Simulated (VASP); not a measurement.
# Fe (Fmmm) in VASP: relaxation of cell and atoms with r2SCAN

Aim: the relaxation of cell and atoms of Fe with r2SCAN.

Everything below comes from runs of VASP 6.6.1. Logs are shortened: lines on timing, memory, paths and dates and some standing lists are left out, and cuts for length are marked.

**1. The cell of the first run**

The structure is orthorhombic, space group Fmmm (No. 69). The conventional cell has a = 2.997 Å, b = 3.883 Å, c = 3.930 Å, α = 90.00°, β = 90.00°, γ = 90.00°. Within 3.2 Å of Fe (site symmetry mmm) lie 14 Fe at 2.45 to 3.00 Å.

**2. Relaxation of cell and atoms, r2SCAN, collinear spin, ferromagnetic start, target pressure 8 GPa, at which the enthalpy is minimised**

POSCAR

```
Fe
1.0
    0.0000000000      1.9417400000      1.9651100000
    1.4984400000      0.0000000000      1.9651100000
    1.4984400000      1.9417400000      0.0000000000
Fe
1
Direct
    0.0000000000      0.0000000000      0.0000000000
```

INCAR.step1

```
ALGO = Normal ; EDIFF = 1E-4
ENCUT = 600 ; GGA = PE
ISMEAR = 0 ; ISPIN = 2
KPAR = 4 ; LASPH = T
LCHARG = F ; LMAXMIX = 4
LREAL = F ; LWAVE = T
MAGMOM = 4.5 ; NELM = 150
PREC = Accurate ; SIGMA = 0.15
```

INCAR.step2

```
ALGO = Normal ; EDIFF = 1E-6
EDIFFG = -0.005 ; ENCUT = 600
IBRION = 2 ; ISIF = 3
ISMEAR = 0 ; ISPIN = 2
ISTART = 1 ; KPAR = 4
LASPH = T ; LCHARG = F
LMAXMIX = 4 ; LMIXTAU = T
LORBIT = 11 ; LREAL = F
LWAVE = F ; MAGMOM = 4.5
METAGGA = R2SCAN ; NELM = 150
NSW = 80 ; PREC = Accurate
PSTRESS = 80.0 ; SIGMA = 0.15
```

KPOINTS

```
k-points
0
Gamma
  16 16 16
```

Potentials or basis: VASP PAW PBE potentials, release 64 (Fe).

Run with:

```sh
$ cat potpaw_PBE.64/Fe/POTCAR > POTCAR
$ cp INCAR.step1 INCAR
$ mpirun -np 4 vasp_std > vasp.out
$ cp INCAR.step2 INCAR
$ mpirun -np 4 vasp_std > vasp.out
```

OUTCAR:

```text
EDIFF = 1E-6
   EDIFFG = -0.005
   ENCUT = 600
   IBRION = 2
   ISIF = 3
   ISMEAR = 0
   ISPIN = 2
   ISTART = 1
   LASPH = T
   LORBIT = 11
   LREAL = F
   METAGGA = R2SCAN
   NELM = 150
   NSW = 80
   PREC = Accurate
   PSTRESS = 80.0

 ion  position               nearest neighbor table
   1  0.000  0.000  0.000-

  LATTYP: Found a face centered orthorhombic cell.
 ALAT       =     2.9968800000
 B/A-ratio  =     1.2958410080
 C/A-ratio  =     1.3114372281

  Lattice vectors:

 A1 = (   0.0000000000,   1.9417400000,   1.9651100000)
 A2 = (   1.4984400000,   0.0000000000,   1.9651100000)
 A3 = (   1.4984400000,   1.9417400000,   0.0000000000)

Analysis of symmetry for initial positions (statically):
=====================================================================
 Subroutine PRICEL returns:
 Original cell was already a primitive cell.

 Routine SETGRP: Setting up the symmetry group for a
 face centered orthorhombic supercell.

 Subroutine GETGRP returns: Found  8 space group operations
 (whereof  8 operations were pure point group operations)
 out of a pool of  8 trial point group operations.

The static configuration has the point symmetry D_2h.

Analysis of symmetry for dynamics (positions and initial velocities):
=====================================================================
 Subroutine PRICEL returns:
 Original cell was already a primitive cell.

 Routine SETGRP: Setting up the symmetry group for a
 face centered orthorhombic supercell.

 Subroutine GETGRP returns: Found  8 space group operations
 (whereof  8 operations were pure point group operations)
 out of a pool of  8 trial point group operations.

The dynamic configuration has the point symmetry D_2h.

Analysis of structural, dynamic, and magnetic symmetry:
=====================================================================
 Subroutine PRICEL returns:
 Original cell was already a primitive cell.

 Routine SETGRP: Setting up the symmetry group for a
 face centered orthorhombic supercell.

 Subroutine GETGRP returns: Found  8 space group operations
 (whereof  8 operations were pure point group operations)
 out of a pool of  8 trial point group operations.

The overall configuration has the point symmetry D_2h.

 Subroutine INISYM returns: Found  8 space group operations
 (whereof  8 operations are pure point group operations),
 and found     1 'primitive' translations

----------------------------------------------------------------------------------------

                                     Primitive cell

  volume of cell :      11.4353
[... 116 lines left out ...]
   LEPSILON=     F    determine dielectric tensor
   LRPA    =     F    only Hartree local field effects (RPA)
 conjugate gradient relaxation of ions
 spin polarized calculation
 Gauss-broadening in eV      SIGMA  =   0.15
  energy-cutoff  :      600.00
  volume of cell :       11.44
 maximum number of plane-waves:       398
 NGX is ok and might be reduce to    24

--------------------------------------- Ionic step        1  -------------------------------------------

 number of electron       7.9999998 magnetization       2.6007658

 Free energy of the ion-electron system (eV)
  ---------------------------------------------------
  ext. energy  EPLUGINS =         0.00000000
  ---------------------------------------------------
  free energy    TOTEN  =       -14.34832243 eV

  energy without entropy =      -14.34104238  energy(sigma->0) =      -14.34468240

------------------------ aborting loop because EDIFF is reached ----------------------------------------

  FORCE on cell =-STRESS in cart. coord.  units (eV):
  Direction    XX          YY          ZZ          XY          YZ          ZX
  --------------------------------------------------------------------------------------
  -------------------------------------------------------------------------------------
  Total        0.0812954      0.5144135      0.4254482     -0.0000000      0.0000000      0.0000000
  in kB       11.3901446     72.0735083     59.6087447     -0.0000000      0.0000000      0.0000000
  external PRESSURE =     -32.3092008 kB  Pullay stress =      80.0000000 kB
[... 94 lines left out ...]
  energy  without entropy=      -14.3324281644  energy(sigma->0) =      -14.33600334

  enthalpy is  TOTEN    =       -13.7818942498 eV   P V=        0.5576842691

[... ionic steps 4 to 16 ...]

--------------------------------------- Ionic step       17  -------------------------------------------

 number of electron       8.0000002 magnetization       2.5837611

------------------------ aborting loop because EDIFF is reached ----------------------------------------
[... 69 lines left out ...]
--------------------------------------- Ionic step       19  -------------------------------------------

 number of electron       8.0000002 magnetization       2.5837509

 Free energy of the ion-electron system (eV)
  ---------------------------------------------------
  ext. energy  EPLUGINS =         0.00000000
  ---------------------------------------------------
  free energy    TOTEN  =       -14.35174824 eV

  energy without entropy =      -14.34378580  energy(sigma->0) =      -14.34776702

 E-fermi :   5.8389     XC(G=0): -14.3069

 val. band max:        5.8205697875   @ k =  -0.4375   0.3750   0.1875
 cond. band min:       5.8423467541   @ k =   0.1250   0.1875   0.0625
 fundamental gap:      0.0217769666
 Fermi energy:         5.8389380983

 spin component 1

 k-point     1 :       0.0000    0.0000    0.0000
  band No.  band energies     occupation
      1      -2.8308      1.00000
      2       2.8280      1.00000
      3       2.8288      1.00000
      4       2.8296      1.00000
      5       4.1190      1.00000
      6       4.1210      1.00000
      7      32.0334      0.00000
      8      32.0374      0.00000
      9      32.0427      0.00000
     10      37.1742      0.00000
[... 287 lines left out ...]
 k-point    24 :      -0.0625    0.0625    0.0000
  band No.  band energies     occupation
      1      -2.3329      1.00000
      2       2.7310      1.00000
      3       2.7764      1.00000
      4       3.1053      1.00000
      5       4.0015      1.00000
      6       4.1366      1.00000
      7      29.3717      0.00000
      8      30.3452      0.00000
      9      32.1863      0.00000
     10      34.8957      0.00000

 [... further k-points ...]

 spin component 2

 k-point     1 :       0.0000    0.0000    0.0000
  band No.  band energies     occupation
      1      -3.4392      1.00000
      2       6.1505      0.00165
      3       6.1532      0.00152
      4       6.1551      0.00144
      5       8.4793      0.00000
      6       8.4829      0.00000
      7      31.6683      0.00000
      8      31.6726      0.00000
      9      31.6793      0.00000
     10      37.7696      0.00000
[... 331 lines left out ...]
  energy  without entropy=      -14.3437857976  energy(sigma->0) =      -14.34776702

  enthalpy is  TOTEN    =       -13.7898774274 eV   P V=        0.5618708127

 reached required accuracy - stopping structural energy minimisation

 total charge

# of ion       s       p       d       tot
------------------------------------------
    1        0.496   0.585   6.214   7.295

 magnetization (x)

# of ion       s       p       d       tot
------------------------------------------
    1       -0.014  -0.119   2.771   2.637
```

OUTCAR.step1:

```text
EDIFF = 1E-4
   ENCUT = 600
   GGA = PE
   ISMEAR = 0
   ISPIN = 2
[... 863 lines left out ...]

 POSITION                                       TOTAL-FORCE (eV/Angst)
 -----------------------------------------------------------------------------------
      0.00000      0.00000      0.00000         0.000000      0.000000      0.000000
 -----------------------------------------------------------------------------------
    total drift:                               -0.000000     -0.000000     -0.000000

  FREE ENERGIE OF THE ION-ELECTRON SYSTEM (eV)
  ---------------------------------------------------
  free  energy   TOTEN  =        -8.2281632072 eV

  energy  without entropy=       -8.2154626012  energy(sigma->0) =       -8.22181290
```

OSZICAR.step1:

```text
N       E                     dE             d eps       ncg     rms          rms(c)
DAV:   1     0.222768376448E+02    0.22277E+02   -0.45344E+03 25750   0.114E+03
DAV:   2    -0.777950933856E+01   -0.30056E+02   -0.27703E+02 25048   0.141E+02
DAV:   3    -0.835942059258E+01   -0.57991E+00   -0.57449E+00 27688   0.252E+01
DAV:   4    -0.836210879531E+01   -0.26882E-02   -0.26878E-02 26868   0.157E+00
DAV:   5    -0.836212963114E+01   -0.20836E-04   -0.20836E-04 26684   0.134E-01    0.132E+01
DAV:   6    -0.827220565364E+01    0.89924E-01   -0.93949E+00 27232   0.464E+01    0.447E+00
DAV:   7    -0.824421521724E+01    0.27990E-01   -0.35263E-01 27456   0.863E+00    0.292E+00
DAV:   8    -0.823438684455E+01    0.98284E-02   -0.61996E-03 31674   0.787E-01    0.121E+00
DAV:   9    -0.822833516705E+01    0.60517E-02   -0.72296E-03 35246   0.730E-01    0.209E-01
DAV:  10    -0.822814994939E+01    0.18522E-03   -0.10951E-03 26544   0.518E-01    0.336E-02
DAV:  11    -0.822816320721E+01   -0.13258E-04   -0.20466E-05 12892   0.526E-02
   1 F= -.82281632E+01 E0= -.82218129E+01  d E =-.127006E-01  mag=     2.2269
```

Run time: 49 min. Hardware: 4 MPI ranks of Oxide Virtual Turin-like, shared host; peak memory 0.25 GiB.

Results:

```yaml
Free_energy: -14.3517 eV
Relaxed_volume: 11.25 Å³/atom
Relaxed_cell: a = 2.824 Å, b = 2.445 Å, c = 2.445 Å, α = 70.54°, β = 54.73°, γ = 54.73°
Space_group_after_relaxing_to_0.1_Å: Im-3m (No. 229)
Energy_change_on_relaxing_the_run_minimises_the_enthalpy: -3.4 meV/atom
Ionic_steps: 19
Pressure_after_relaxing: 8.0 GPa
Net_moment: 2.58 μB per cell
Site_moments: Fe +2.64 μB
Valence_electrons_inside_the_program's_atomic_spheres: Fe 7.29
```

Step by step:
| step | energy change (eV) | largest force (eV/Å) | pressure (GPa) | volume (Å³) |
| --- | --- | --- | --- | --- |
| 1 | 0.0000 | 0.0000 | 4.77 | 11.44 |
| 2 | 0.0152 | 0.0000 | 12.32 | 11.06 |
| 3 | 0.0087 | 0.0000 | 9.97 | 11.17 |
| 4 | 0.0029 | 0.0000 | 9.32 | 11.19 |
| 5 | -0.0009 | 0.0000 | 8.89 | 11.21 |
| 6 | -0.0009 | 0.0000 | 8.94 | 11.21 |
| 7 | -0.0072 | 0.0000 | 6.27 | 11.34 |
| 8 | -0.0037 | 0.0000 | 7.79 | 11.26 |
| 9 | -0.0033 | 0.0000 | 8.03 | 11.25 |
| 10 | -0.0033 | 0.0000 | 8.07 | 11.25 |
| 11 | -0.0037 | 0.0000 | 7.84 | 11.26 |
| 12 | -0.0037 | 0.0000 | 7.96 | 11.26 |
| 13 | -0.0037 | 0.0000 | 7.90 | 11.26 |
| 14 | -0.0036 | 0.0000 | 7.93 | 11.26 |
| 15 | -0.0036 | 0.0000 | 7.92 | 11.26 |
| 16 | -0.0030 | 0.0000 | 8.17 | 11.24 |
| 17 | -0.0035 | 0.0000 | 7.92 | 11.25 |
| 18 | -0.0034 | 0.0000 | 8.09 | 11.25 |
| 19 | -0.0034 | 0.0000 | 7.98 | 11.25 |

Final structure:
```
CELL_PARAMETERS angstrom
0.00000 1.99676 1.99649
1.41135 0.00000 1.99649
1.41135 1.99676 0.00000
ATOMIC_POSITIONS crystal
Fe 0.00000 0.00000 0.00000
```

Caveat: the cell is relaxed towards a set pressure, so the run minimises the enthalpy, not the energy; the PAW data sets were made with another functional, which shifts forces and pressure a little.
